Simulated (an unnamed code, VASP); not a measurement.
## One calculation of MoS2, two programs

```
CELL_PARAMETERS angstrom
1.60012 0.92383 5.99653
-1.60012 0.92383 5.99653
0.00000 -1.84766 5.99653
ATOMIC_POSITIONS crystal
Mo 0.00002 0.00002 0.00002
S 0.75356 0.75356 0.75356
S 0.57972 0.57972 0.57972
```

Change from the starting cell: strain +0.015 along x and y, +0.000 along z, atoms carried along.

Alike in both runs: task single point; functional PBE; dispersion D3(BJ); k mesh 12 × 12 × 12; occupations gaussian, width 0.05 eV; no spin polarisation.

|  | VASP | unnamed code |
| --- | --- | --- |
| version | VASP 6.6.1 | unnamed code |
| potentials or method | VASP PAW PBE potentials, release 64 (Mo_sv, S) | scalar-relativistic, plane waves, PAW |
| plane-wave cutoff (eV) | 520 | 420 |
| valence electrons in the cell | 26 | 26 |

The unnamed code gave:

```
gap on the k mesh at the Fermi level (eV)                     : 0.78
least direct gap on the mesh (eV)                             : 1.62
pressure (GPa)                                                : -4.2
traceless stress, the component that is largest in VASP (GPa) : 1.39
rms of the force components (eV/Å)                            : 0.133
```

Which values does VASP return?

gap on the k mesh at the Fermi level (eV): 0.79; least direct gap on the mesh (eV): 1.63; pressure (GPa): -4.3; traceless stress, the component that is largest in VASP (GPa): 1.36; rms of the force components (eV/Å): 0.138.

Atom by atom the forces differ by 0.006 eV/Å (rms over components).

Cost of the runs:

- unnamed code: 16 s of wall time on 2 threads of an Intel Xeon at 2.5 GHz (Skylake/Cascade Lake), started by `dft run input.yaml --threads 2 --pin off --max-ram 5120MiB --backend cpu --events-out ev --progress --plain --runs-dir out`.

Each run was timed once on a host shared with other jobs, which can slow it. A time includes anything else that the run computed. The unnamed code was a development build. These times show the scale of the cost.
